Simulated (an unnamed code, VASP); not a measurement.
**Ga4P3N: VASP beside the unnamed code**

```
N P Ga
1.0
     3.69707    0.00000    0.00000
     0.00000    3.70401    5.21677
     0.00000   -3.70401    5.21677
N P Ga
1 3 4
Direct
  0.00000 0.00192 0.00192
  0.50000 0.99907 0.49937
  0.50000 0.49937 0.99907
  0.00000 0.50253 0.50253
  0.50000 0.89470 0.89470
  0.00000 0.88971 0.33793
  0.00000 0.33793 0.88971
  0.50000 0.37476 0.37476
```

Alike in both runs: task single point; functional PBE; k mesh 8 × 4 × 4; occupations fermi-dirac, width 0.02 eV; no spin polarisation.

|  | VASP | unnamed code |
| --- | --- | --- |
| version | VASP 6.6.1 | unnamed code |
| potentials or method | VASP PAW PBE potentials, release 64 (N, P, Ga_d) | plane waves, PAW |
| plane-wave cutoff (eV) | 520 | 420 |
| valence electrons in the cell | 72 | 72 |

```csv
,VASP,unnamed code,unnamed code less VASP
pressure (GPa),3.0,3.0,+0.02
"traceless stress, the component that is largest in VASP (GPa)",-0.11,-0.12,-0.005
rms of the force components (eV/Å),0.034,0.034,-0.0002
```

Atom by atom the forces differ by 0.009 eV/Å (rms over components). With one functional, cell and mesh, what is left measures potentials, basis and numerics.

Run times:

- unnamed code: 22 s of wall time on 4 threads of an Arm Neoverse V1, started by `dft run input.yaml --threads 4 --pin off --max-ram 6451MiB --backend cpu --events-out ev --progress --plain --runs-dir out`.

Each time is that of a single run on a shared host, so it is rough. A time includes anything else that the run computed. The unnamed code was a development build.
